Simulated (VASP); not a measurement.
# Ni (Im-3m) in VASP: a series of runs, part 2 of 3

VASP 6.6.1. The steps go on from the part before.

## (3) Single point, LDA

This run uses another cell than the first one, of 10.04 Å³/atom.

Input file INCAR:

```
SYSTEM = Ni
  ALGO = Normal
  EDIFF = 1E-6
  ENCUT = 600
  GGA = CA
  GGA_COMPAT = .False.
  ISIF = 2
  ISMEAR = 0
  LASPH = .True.
  LCHARG = .True.
  LELF = .True.
  LREAL = .False.
  LVHAR = .True.
  LWAVE = .False.
  NBANDS = 11
  NELM = 120
  PREC = Accurate
  SIGMA = 0.1
```

Input file KPOINTS:

```
k-points
0
Gamma
  16 16 16
  0 0 0
```

Input file POSCAR:

```
Ni
1.0
   -1.3591658766      1.3591658766      1.3591658766
    1.3591658766     -1.3591658766      1.3591658766
    1.3591658766      1.3591658766     -1.3591658766
Ni
1
Direct
    0.0000000000      0.0000000000      0.0000000000
```

Potentials or basis: VASP PAW LDA potentials, release 64 (Ni).

Command:

```bash
> cat potpaw_LDA.64/Ni/POTCAR > POTCAR
> mpirun -np 1 vasp_std > vasp.out
```

OUTCAR:

```text
SYSTEM = Ni
   EDIFF = 1E-6
   ENCUT = 600
   GGA = CA
   ISIF = 2
   ISMEAR = 0
   LASPH = .True.
   LREAL = .False.
   NELM = 120
   PREC = Accurate

 ion  position               nearest neighbor table
   1  0.000  0.000  0.000-

  LATTYP: Found a body centered cubic cell.
 ALAT       =     2.7183317532

  Lattice vectors:

 A1 = (  -1.3591658766,   1.3591658766,   1.3591658766)
 A2 = (   1.3591658766,  -1.3591658766,   1.3591658766)
 A3 = (   1.3591658766,   1.3591658766,  -1.3591658766)

Analysis of symmetry for initial positions (statically):
=====================================================================
 Subroutine PRICEL returns:
 Original cell was already a primitive cell.

 Routine SETGRP: Setting up the symmetry group for a
 body centered cubic supercell.

 Subroutine GETGRP returns: Found 48 space group operations
 (whereof 48 operations were pure point group operations)
 out of a pool of 48 trial point group operations.

The static configuration has the point symmetry O_h .

Analysis of symmetry for dynamics (positions and initial velocities):
=====================================================================
 Subroutine PRICEL returns:
 Original cell was already a primitive cell.

 Routine SETGRP: Setting up the symmetry group for a
 body centered cubic supercell.

 Subroutine GETGRP returns: Found 48 space group operations
 (whereof 48 operations were pure point group operations)
 out of a pool of 48 trial point group operations.

The dynamic configuration has the point symmetry O_h .

 Subroutine INISYM returns: Found 48 space group operations
 (whereof 48 operations are pure point group operations),
 and found     1 'primitive' translations

----------------------------------------------------------------------------------------

                                     Primitive cell

  volume of cell :      10.0433

  direct lattice vectors                    reciprocal lattice vectors
    -1.359165877  1.359165877  1.359165877     0.000000000  0.367872685  0.367872685
     1.359165877 -1.359165877  1.359165877     0.367872685  0.000000000  0.367872685
     1.359165877  1.359165877 -1.359165877     0.367872685  0.367872685  0.000000000

  length of vectors
     2.354144354  2.354144354  2.354144354     0.520250540  0.520250540  0.520250540

  position of ions in fractional coordinates (direct lattice)
     0.000000000  0.000000000  0.000000000

  ion indices of the primitive-cell ions
   primitive index   ion index
                 1           1

----------------------------------------------------------------------------------------

 KPOINTS: k-points

Automatic generation of k-mesh.
 Grid dimensions read from file:
 generate k-points for:   16   16   16

 Generating k-lattice:

  Cartesian coordinates                     Fractional coordinates (reciprocal lattice)
     0.000000000  0.022992043  0.022992043     0.062500000  0.000000000  0.000000000
     0.022992043  0.000000000  0.022992043     0.000000000  0.062500000  0.000000000
     0.022992043  0.022992043  0.000000000     0.000000000  0.000000000  0.062500000

  Length of vectors
     0.032515659  0.032515659  0.032515659

  Shift w.r.t. Gamma in fractional coordinates (k-lattice)
     0.000000000  0.000000000  0.000000000

 Subroutine IBZKPT returns following result:
 ===========================================

 Found    145 irreducible k-points:

 Following reciprocal coordinates:
            Coordinates               Weight
  0.000000  0.000000  0.000000      1.000000
  0.062500  0.000000  0.000000     12.000000
  0.125000  0.000000  0.000000     12.000000
  0.187500  0.000000  0.000000     12.000000
  0.250000  0.000000  0.000000     12.000000
  0.312500  0.000000  0.000000     12.000000
[... 16 lines left out ...]
  0.187500  0.187500  0.000000     24.000000
  0.250000  0.187500  0.000000     48.000000
 [... further k-points ...]
   k-points           NKPTS =    145   k-points in BZ     NKDIM =    145   number of bands    NBANDS=     11
   number of dos      NEDOS =    301   number of ions     NIONS =      1
   total plane-waves  NPLWV =   8000
   dimension x,y,z NGX =    20 NGY =   20 NGZ =   20
   dimension x,y,z NGXF=    40 NGYF=   40 NGZF=   40
   ions per type =               1
   NGX,Y,Z   is equivalent  to a cutoff of  14.12, 14.12, 14.12 a.u.
   NGXF,Y,Z  is equivalent  to a cutoff of  28.25, 28.25, 28.25 a.u.
 SYSTEM =  Ni
   PREC   = accura    normal or accurate (medium, high low for compatibility)
   ISTART =      0    job   : 0-new  1-cont  2-samecut
   ICHARG =      2    charge: 1-file 2-atom 10-const
   ISPIN  =      1    spin polarized calculation?
   LNONCOLLINEAR =      F non collinear calculations
   LSORBIT =      F    spin-orbit coupling
   LASPH  =      T    aspherical Exc in radial PAW
   ENCUT  =  600.0 eV  44.10 Ry    6.64 a.u.   4.70  4.70  4.70*2*pi/ulx,y,z
   NELM   =    120;   NELMIN=  2; NELMDL= -5     # of ELM steps
   EDIFF  = 0.1E-05   stopping-criterion for ELM
   LREAL  =      F    real-space projection
   EDIFFG = 0.1E-04   stopping-criterion for IOM
   NSW    =      0    number of steps for IOM
   IBRION =     -1    ionic relax: 0-MD 1-quasi-New 2-CG
   NFREE  =      0    steps in history (QN), initial steepest desc. (CG)
   ISIF   =      2    stress and relaxation
   ISYM   =      2    0-nonsym 1-usesym 2-fastsym
   POTIM  = 0.5000    time-step for ionic-motion
   TEBEG  =    0.0;   TEEND  =   0.0 temperature during run
   PSTRESS=    0.0 pullay stress
   NELECT =      10.0000    total number of electrons
   NUPDOWN=      -1.0000    fix difference up-down
   EMIN   =  10.00;   EMAX   =-10.00  energy-range for DOS
   EFERMI =   0.00;   METHOD = LEGACY
   ISMEAR =     0;   SIGMA  =   0.10  broadening in eV -4-tet -1-fermi 0-gaus
   EFERMI_NEDOS =   21; number of points for ismear=-14 and -15
   IALGO  =     38    algorithm
   IMIX   =      4    mixing-type and parameters
     AMIX     =   0.40;   BMIX     =  1.00
     AMIX_MAG =   1.60;   BMIX_MAG =  1.00
  volume/ion in A,a.u.               =      10.04        67.78
  Fermi-wavevector in a.u.,A,eV,Ry     =   1.634741  3.089213 36.359926  2.672379
  Thomas-Fermi vector in A             =   2.726330
   LORBIT       =      0    0 simple, 1 ext, 2 COOP (PROOUT), +10 PAW based schemes
   GGA     = CA    functional components
   LHFCALC =     F    Hartree Fock is set to
   AEXX    =    0.0000 exact exchange contribution
   IVDW    =     0    specifies the selected vdW correction
   LEPSILON=     F    determine dielectric tensor
   LRPA    =     F    only Hartree local field effects (RPA)
 non-spin polarized calculation
 Gauss-broadening in eV      SIGMA  =   0.10
  energy-cutoff  :      600.00
  volume of cell :       10.04
 maximum number of plane-waves:       370
   NGX =  9   NGY =  9   NGZ =  9

 number of electron      10.0000006 magnetization

 Free energy of the ion-electron system (eV)
  ---------------------------------------------------
  ext. energy  EPLUGINS =         0.00000000
  ---------------------------------------------------
  free energy    TOTEN  =        -6.48218299 eV

  energy without entropy =       -6.47086459  energy(sigma->0) =       -6.47652379

 E-fermi :  10.0518     XC(G=0): -14.0906

 val. band max:       10.0479806432   @ k =  -0.3750   0.5000   0.1875
 cond. band min:      10.0534942489   @ k =   0.5000   0.5000   0.4375
 fundamental gap:      0.0055136057
 Fermi energy:        10.0518266108

 k-point     1 :       0.0000    0.0000    0.0000
  band No.  band energies     occupation
      1       0.6904      2.00000
      2       7.9020      2.00000
      3       7.9020      2.00000
      4       7.9020      2.00000
      5       9.4429      2.00000
      6       9.4429      2.00000
      7      37.4290      0.00000
      8      37.4290      0.00000
      9      37.4290      0.00000
     10      42.9295      0.00000
     11      42.9295      0.00000
[... 309 lines left out ...]
 k-point    24 :       0.2500    0.1875    0.0000
  band No.  band energies     occupation
      1       5.3814      2.00000
      2       7.0462      2.00000
      3       7.4143      2.00000
      4       9.1843      2.00000
      5       9.6846      2.00000
      6      11.0725      0.00000
      7      22.7658      0.00000
      8      25.0250      0.00000
      9      31.5802      0.00000
     10      38.1727      0.00000
     11      42.2227      0.00000

 [... further k-points ...]

------------------------ aborting loop because EDIFF is reached ----------------------------------------

  FORCE on cell =-STRESS in cart. coord.  units (eV):
  Direction    XX          YY          ZZ          XY          YZ          ZX
  --------------------------------------------------------------------------------------
  -------------------------------------------------------------------------------------
  Total       -0.0129326     -0.0129326     -0.0129326     -0.0000000      0.0000000     -0.0000000
  in kB       -2.0630980     -2.0630980     -2.0630980     -0.0000000      0.0000000     -0.0000000
  external PRESSURE =      -2.0630980 kB  Pullay stress =       0.0000000 kB

 VOLUME and BASIS-vectors are now :
 -----------------------------------------------------------------------------
  energy-cutoff  :      600.00
  volume of cell :       10.04
      direct lattice vectors                 reciprocal lattice vectors
    -1.359165877  1.359165877  1.359165877     0.000000000  0.367872685  0.367872685
     1.359165877 -1.359165877  1.359165877     0.367872685  0.000000000  0.367872685
     1.359165877  1.359165877 -1.359165877     0.367872685  0.367872685  0.000000000

 POSITION                                       TOTAL-FORCE (eV/Angst)
 -----------------------------------------------------------------------------------
      0.00000      0.00000      0.00000         0.000000     -0.000000     -0.000000
 -----------------------------------------------------------------------------------
    total drift:                                0.000000     -0.000000      0.000000

  FREE ENERGIE OF THE ION-ELECTRON SYSTEM (eV)
  ---------------------------------------------------
  free  energy   TOTEN  =        -6.4821829851 eV

  energy  without entropy=       -6.4708645872  energy(sigma->0) =       -6.47652379
```

OSZICAR:

```text
N       E                     dE             d eps       ncg     rms          rms(c)
DAV:   1     0.309451846049E+02    0.30945E+02   -0.54604E+03  3302   0.142E+03
DAV:   2    -0.645825168035E+01   -0.37403E+02   -0.35505E+02  3292   0.187E+02
DAV:   3    -0.754970876469E+01   -0.10915E+01   -0.10758E+01  3525   0.367E+01
DAV:   4    -0.755853986222E+01   -0.88311E-02   -0.88284E-02  3645   0.304E+00
DAV:   5    -0.755871320478E+01   -0.17334E-03   -0.17334E-03  3617   0.405E-01    0.106E+01
DAV:   6    -0.677053792668E+01    0.78818E+00   -0.13075E+01  3762   0.533E+01    0.523E+00
DAV:   7    -0.650748242993E+01    0.26306E+00   -0.20809E+00  3750   0.201E+01    0.205E+00
DAV:   8    -0.648410298722E+01    0.23379E-01   -0.38075E-02  4636   0.194E+00    0.499E-01
DAV:   9    -0.648218766119E+01    0.19153E-02   -0.94099E-04  4210   0.306E-01    0.435E-02
DAV:  10    -0.648217958892E+01    0.80723E-05   -0.45385E-05  4784   0.442E-02    0.312E-02
DAV:  11    -0.648218298457E+01   -0.33956E-05   -0.15563E-06  2682   0.141E-02    0.246E-03
DAV:  12    -0.648218298514E+01   -0.57616E-09   -0.10187E-07  1865   0.319E-03
   1 F= -.64821830E+01 E0= -.64765238E+01  d E =-.113184E-01
```

Run time: 22 s. Hardware: 1 thread of Intel Xeon (Emerald Rapids), shared host; peak memory 0.13 GiB.

Results:

```
Free energy            : -6.4822 eV
Pressure               : -0.2 GPa
Band gap on the k mesh : zero (bands 5 and 6 overlap by 1.12 eV)
```

Caveat: the run has no spin polarisation.

## (4) Single point, LDA

This run uses another cell than the first one, of 10.10 Å³/atom.

Input file INCAR:

```
PREC = Accurate ; ENCUT = 600
EDIFF = 1E-6 ; ISMEAR = -1
SIGMA = 0.15 ; LREAL = False
LASPH = True ; NELM = 120
ALGO = Normal ; ISIF = 2
LWAVE = False ; LCHARG = False
GGA = CA ; NBANDS = 11
GGA_COMPAT = False
```

Input file KPOINTS:

```
regular mesh
0
Gamma
  16 16 16
```

Input file POSCAR:

```
Ni
1.0
   -1.3617830644      1.3617830644      1.3617830644
    1.3617830644     -1.3617830644      1.3617830644
    1.3617830644      1.3617830644     -1.3617830644
Ni
1
Direct
    0.0000000000      0.0000000000      0.0000000000
```

Command:

```bash
> cat potpaw_LDA.64/Ni/POTCAR > POTCAR
> mpirun -np 1 vasp_std > vasp.out
```

Wall time 28 s (1 thread of Intel Xeon 8481C, shared host); peak memory 0.13 GiB.

Results (log left out):

* Free energy: -6.5498 eV
* Pressure: -0.2 GPa
* Band gap on the k mesh: zero (bands 5 and 6 overlap by 1.12 eV)

Levels at points of the mesh, in eV from the Fermi level:
```csv
k point,band 2,band 3,band 4,band 5,band 6,band 7,band 8,band 9
"(0.00, 0.00, 0.00)",-2.17,-2.17,-2.17,-0.66,-0.66,27.27,27.27,27.27
"(0.50, 0.00, 0.00)",-3.23,-0.72,-0.48,0.22,0.40,7.26,19.80,21.10
"(0.50, 0.50, 0.50)",-4.44,0.15,0.15,0.15,10.24,10.24,10.24,16.62
```

Caveat: the run has no spin polarisation.

(Part 2 of 3 ends here.)
